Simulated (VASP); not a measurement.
# HoAlTe3 (P6/mmm) in VASP: a series of runs

HoAlTe3 is run at these levels: PBE; tasks: single point, relaxation of cell and atoms.

Everything below comes from runs of VASP 6.6.1. Logs are shortened: lines on timing, memory, paths and dates and some standing lists are left out, and cuts for length are marked.

## (1) The cell of the first run

The structure is hexagonal, space group P6/mmm (No. 191). Conventional cell: a = 6.160 Å, b = 6.160 Å, c = 4.340 Å, α = 90.00°, β = 90.00°, γ = 120.00°. Within 2.9 Å of Ho (site symmetry 6/mmm) lie 2 Al at 2.17 Å. Within 2.9 Å of Al (site symmetry 6/mmm) lie 2 Ho at 2.17 Å. Te (site symmetry mmm) has 2 Al at 3.08 Å and 4 Te at 3.08 Å and 4 Ho at 3.77 Å within 4.1 Å.

The cell was generated, and may not be a known phase.

## (2) Single point, PBE

INCAR

```
PREC = Accurate
ENCUT = 500
EDIFF = 1E-6
ISMEAR = 0
SIGMA = 0.1
LREAL = False
LASPH = True
NELM = 200
ALGO = Normal
ISIF = 2
LWAVE = False
LCHARG = True
GGA = PE
LELF = True
LVHAR = True
NBANDS = 23
GGA_COMPAT = False
LMAXMIX = 6
```

KPOINTS

```
Automatic mesh
0
Gamma
  3 3 4
```

POSCAR

```
HoAlTe3
1.0
    6.1604034700      0.0000000000      0.0000000000
   -3.0802017400      5.3350659100      0.0000000000
    0.0000000000      0.0000000000      4.3396989900
Ho Al Te
1 1 3
Direct
    0.0000000000      0.0000000000      0.0000000000
    0.0000000000      0.0000000000      0.5000000000
    0.5000000000      0.0000000000      0.5000000000
    0.0000000000      0.5000000000      0.5000000000
    0.5000000000      0.5000000000      0.5000000000
```

Potentials or basis: VASP PAW PBE potentials, release 64 (Ho_3, Al, Te), 4f in core.

Started as:

```sh
> cat potpaw_PBE.64/Ho_3/POTCAR potpaw_PBE.64/Al/POTCAR potpaw_PBE.64/Te/POTCAR > POTCAR
> mpirun -np 1 vasp_std > vasp.out
```

OUTCAR:

```text
PREC = Accurate
   ENCUT = 500
   EDIFF = 1E-6
   ISMEAR = 0
   LREAL = False
   LASPH = True
   NELM = 200
   ISIF = 2
   GGA = PE

 ion  position               nearest neighbor table
   1  0.000  0.000  0.000-   2 2.17   2 2.17
   2  0.000  0.000  0.500-   1 2.17   1 2.17   3 3.08   3 3.08   5 3.08   5 3.08   4 3.08   4 3.08

   3  0.500  0.000  0.500-   2 3.08   2 3.08   4 3.08   4 3.08   5 3.08   5 3.08
   4  0.000  0.500  0.500-   5 3.08   5 3.08   3 3.08   3 3.08   2 3.08   2 3.08
   5  0.500  0.500  0.500-   4 3.08   4 3.08   2 3.08   2 3.08   3 3.08   3 3.08

  LATTYP: Found a hexagonal cell.
 ALAT       =     6.1604034700
 C/A-ratio  =     0.7044504489

  Lattice vectors:

 A1 = (   6.1604034700,   0.0000000000,   0.0000000000)
 A2 = (  -3.0802017400,   5.3350659100,   0.0000000000)
 A3 = (   0.0000000000,   0.0000000000,   4.3396989900)

Analysis of symmetry for initial positions (statically):
=====================================================================
 Subroutine PRICEL returns:
 Original cell was already a primitive cell.

 Routine SETGRP: Setting up the symmetry group for a
 hexagonal supercell.

 Subroutine GETGRP returns: Found 24 space group operations
 (whereof 24 operations were pure point group operations)
 out of a pool of 24 trial point group operations.

The static configuration has the point symmetry D_6h.

Analysis of symmetry for dynamics (positions and initial velocities):
=====================================================================
 Subroutine PRICEL returns:
 Original cell was already a primitive cell.

 Routine SETGRP: Setting up the symmetry group for a
 hexagonal supercell.

 Subroutine GETGRP returns: Found 24 space group operations
 (whereof 24 operations were pure point group operations)
 out of a pool of 24 trial point group operations.

The dynamic configuration has the point symmetry D_6h.

 Subroutine INISYM returns: Found 24 space group operations
 (whereof 24 operations are pure point group operations),
 and found     1 'primitive' translations

----------------------------------------------------------------------------------------

                                     Primitive cell

  volume of cell :     142.6292

  direct lattice vectors                    reciprocal lattice vectors
     6.160403470  0.000000000  0.000000000     0.162327030  0.093719555  0.000000000
    -3.080201740  5.335065910  0.000000000     0.000000000  0.187439109  0.000000000
     0.000000000  0.000000000  4.339698990     0.000000000  0.000000000  0.230430729

  length of vectors
     6.160403470  6.160403479  4.339698990     0.187439109  0.187439109  0.230430729

  position of ions in fractional coordinates (direct lattice)
     0.000000000  0.000000000  0.000000000
     0.000000000  0.000000000  0.500000000
     0.500000000  0.000000000  0.500000000
     0.000000000  0.500000000  0.500000000
     0.500000000  0.500000000  0.500000000

  ion indices of the primitive-cell ions
   primitive index   ion index
                 1           1
                 2           2
                 3           3
                 4           4
                 5           5

----------------------------------------------------------------------------------------

 KPOINTS: Automatic mesh

Automatic generation of k-mesh.
 Grid dimensions read from file:
 generate k-points for:    3    3    4

 Generating k-lattice:

  Cartesian coordinates                     Fractional coordinates (reciprocal lattice)
     0.054109010  0.031239852  0.000000000     0.333333333  0.000000000  0.000000000
     0.000000000  0.062479703  0.000000000     0.000000000  0.333333333  0.000000000
     0.000000000  0.000000000  0.057607682     0.000000000  0.000000000  0.250000000

  Length of vectors
     0.062479703  0.062479703  0.057607682

  Shift w.r.t. Gamma in fractional coordinates (k-lattice)
     0.000000000  0.000000000  0.000000000

 Subroutine IBZKPT returns following result:
 ===========================================

 Found      9 irreducible k-points:

 Following reciprocal coordinates:
            Coordinates               Weight
  0.000000  0.000000  0.000000      1.000000
  0.333333  0.000000  0.000000      6.000000
  0.333333  0.333333  0.000000      2.000000
  0.000000  0.000000  0.250000      2.000000
  0.333333  0.000000  0.250000     12.000000
  0.333333  0.333333  0.250000      4.000000
  0.000000  0.000000  0.500000      1.000000
  0.333333  0.000000  0.500000      6.000000
  0.333333  0.333333  0.500000      2.000000
   k-points           NKPTS =      9   k-points in BZ     NKDIM =      9   number of bands    NBANDS=     23
   number of dos      NEDOS =    301   number of ions     NIONS =      5
   total plane-waves  NPLWV =  73728
   dimension x,y,z NGX =    48 NGY =   48 NGZ =   32
   dimension x,y,z NGXF=    96 NGYF=   96 NGZF=   64
   ions per type =               1   1   3
   NGX,Y,Z   is equivalent  to a cutoff of  12.95, 12.95, 12.26 a.u.
   NGXF,Y,Z  is equivalent  to a cutoff of  25.91, 25.91, 24.52 a.u.
 SYSTEM =  unknown system
   PREC   = accura    normal or accurate (medium, high low for compatibility)
   ISTART =      0    job   : 0-new  1-cont  2-samecut
   ICHARG =      2    charge: 1-file 2-atom 10-const
   ISPIN  =      1    spin polarized calculation?
   LNONCOLLINEAR =      F non collinear calculations
   LSORBIT =      F    spin-orbit coupling
   LASPH  =      T    aspherical Exc in radial PAW
   ENCUT  =  500.0 eV  36.75 Ry    6.06 a.u.  11.23 11.23  7.91*2*pi/ulx,y,z
   NELM   =    200;   NELMIN=  2; NELMDL= -5     # of ELM steps
   EDIFF  = 0.1E-05   stopping-criterion for ELM
   LREAL  =      F    real-space projection
   EDIFFG = 0.1E-04   stopping-criterion for IOM
   NSW    =      0    number of steps for IOM
   IBRION =     -1    ionic relax: 0-MD 1-quasi-New 2-CG
   NFREE  =      0    steps in history (QN), initial steepest desc. (CG)
   ISIF   =      2    stress and relaxation
   ISYM   =      2    0-nonsym 1-usesym 2-fastsym
   POTIM  = 0.5000    time-step for ionic-motion
   TEBEG  =    0.0;   TEEND  =   0.0 temperature during run
   PSTRESS=    0.0 pullay stress
   NELECT =      30.0000    total number of electrons
   NUPDOWN=      -1.0000    fix difference up-down
   EMIN   =  10.00;   EMAX   =-10.00  energy-range for DOS
   EFERMI =   0.00;   METHOD = LEGACY
   ISMEAR =     0;   SIGMA  =   0.10  broadening in eV -4-tet -1-fermi 0-gaus
   EFERMI_NEDOS =   21; number of points for ismear=-14 and -15
   IALGO  =     38    algorithm
   IMIX   =      4    mixing-type and parameters
     AMIX     =   0.40;   BMIX     =  1.00
     AMIX_MAG =   1.60;   BMIX_MAG =  1.00
  volume/ion in A,a.u.               =      28.53       192.50
  Fermi-wavevector in a.u.,A,eV,Ry     =   0.973597  1.839831 12.896832  0.947890
  Thomas-Fermi vector in A             =   2.103989
   LORBIT       =      0    0 simple, 1 ext, 2 COOP (PROOUT), +10 PAW based schemes
   GGA     = PE    functional components
   LHFCALC =     F    Hartree Fock is set to
   AEXX    =    0.0000 exact exchange contribution
   IVDW    =     0    specifies the selected vdW correction
   LEPSILON=     F    determine dielectric tensor
   LRPA    =     F    only Hartree local field effects (RPA)
 non-spin polarized calculation
 Gauss-broadening in eV      SIGMA  =   0.10
  energy-cutoff  :      500.00
  volume of cell :      142.63
 maximum number of plane-waves:      3676
 NGX is ok and might be reduce to    48

 number of electron      30.0000000 magnetization

 Free energy of the ion-electron system (eV)
  ---------------------------------------------------
  ext. energy  EPLUGINS =         0.00000000
  ---------------------------------------------------
  free energy    TOTEN  =       -12.56530790 eV

  energy without entropy =      -12.55995648  energy(sigma->0) =      -12.56263219

 E-fermi :   6.2098     XC(G=0):  -9.4016

 val. band max:        5.9524198473   @ k =   0.0000   0.0000   0.0000
 cond. band min:       6.2345909191   @ k =   0.0000   0.0000   0.0000
 fundamental gap:      0.2821710718
 Fermi energy:         6.2097773325

 k-point     1 :       0.0000    0.0000    0.0000
  band No.  band energies     occupation
      1     -19.2426      2.00000
      2     -18.5818      2.00000
      3     -18.5818      2.00000
      4      -7.3828      2.00000
      5      -4.0759      2.00000
      6      -4.0759      2.00000
[... 15 lines left out ...]
     22      10.0197      0.00000
     23      11.5544      0.00000

 k-point     2 :       0.3333    0.0000    0.0000
  band No.  band energies     occupation
      1     -19.2424      2.00000
      2     -18.5827      2.00000
      3     -18.5820      2.00000
      4      -6.8963      2.00000
      5      -5.2851      2.00000
      6      -4.2188      2.00000
[... 15 lines left out ...]
     22       9.2881      0.00000
     23      10.1897      0.00000

 k-point     3 :       0.3333    0.3333    0.0000
  band No.  band energies     occupation
      1     -19.2424      2.00000
      2     -18.5826      2.00000
      3     -18.5826      2.00000
      4      -6.1394      2.00000
      5      -6.1394      2.00000
      6      -4.6027      2.00000
[... 15 lines left out ...]
     22       9.2531      0.00000
     23       9.2531      0.00000
[... 105 lines left out ...]
 k-point     8 :       0.3333    0.0000    0.5000
  band No.  band energies     occupation
      1     -19.3786      2.00000
      2     -18.5793      2.00000
      3     -18.5789      2.00000
      4      -6.6747      2.00000
      5      -5.0643      2.00000
      6      -4.0517      2.00000
[... 15 lines left out ...]
     22       9.3576      0.00000
     23      10.1569      0.00000

 k-point     9 :       0.3333    0.3333    0.5000
  band No.  band energies     occupation
      1     -19.3785      2.00000
      2     -18.5793      2.00000
      3     -18.5793      2.00000
      4      -5.9774      2.00000
      5      -5.9774      2.00000
      6      -4.2610      2.00000
[... 15 lines left out ...]
     22       7.7128      0.00000
     23      11.7130      0.00000

------------------------ aborting loop because EDIFF is reached ----------------------------------------

  FORCE on cell =-STRESS in cart. coord.  units (eV):
  Direction    XX          YY          ZZ          XY          YZ          ZX
  --------------------------------------------------------------------------------------
  -------------------------------------------------------------------------------------
  Total        2.6433773      2.6433774     33.3363572     -0.0000000     -0.0000000      0.0000000
  in kB       29.6934865     29.6934865    374.4727077     -0.0000000     -0.0000000      0.0000000
  external PRESSURE =     144.6198935 kB  Pullay stress =       0.0000000 kB

 VOLUME and BASIS-vectors are now :
 -----------------------------------------------------------------------------
  energy-cutoff  :      500.00
  volume of cell :      142.63
      direct lattice vectors                 reciprocal lattice vectors
     6.160403470  0.000000000  0.000000000     0.162327030  0.093719555  0.000000000
    -3.080201740  5.335065910  0.000000000     0.000000000  0.187439109  0.000000000
     0.000000000  0.000000000  4.339698990     0.000000000  0.000000000  0.230430729

 POSITION                                       TOTAL-FORCE (eV/Angst)
 -----------------------------------------------------------------------------------
      0.00000      0.00000      0.00000        -0.000000      0.000000      0.000000
      0.00000      0.00000      2.16985         0.000000      0.000000      0.000000
      3.08020      0.00000      2.16985         0.000000      0.000000      0.000000
     -1.54010      2.66753      2.16985         0.000000      0.000000      0.000000
      1.54010      2.66753      2.16985         0.000000      0.000000      0.000000
 -----------------------------------------------------------------------------------
    total drift:                               -0.000000      0.000000     -0.000000

  FREE ENERGIE OF THE ION-ELECTRON SYSTEM (eV)
  ---------------------------------------------------
  free  energy   TOTEN  =       -12.5653078953 eV

  energy  without entropy=      -12.5599564764  energy(sigma->0) =      -12.56263219
```

Wall time 25 s (1 thread of Intel Xeon 6975P-C (Granite Rapids), shared host); peak memory 0.26 GiB.

Results:

```yaml
Free_energy: -12.5653 eV
Pressure: 14.5 GPa
Band_gap_on_the_k_mesh: zero (bands 15 and 16 overlap by 1.60 eV)
```

Caveat: the k points lie up to 0.39 Å⁻¹ apart, too coarse for converged energies and pressures of a metal; spin-orbit coupling is left out, which moves the levels of the heavy elements; the 4f electrons are frozen in the core, so they carry no moment and show no levels. Spin polarisation is off, so any magnetic state and its effect on volume and gap are missing.

[end of part 1 of 2]

The gap in the log of VASP goes by the Fermi energy; the results here count the filled bands.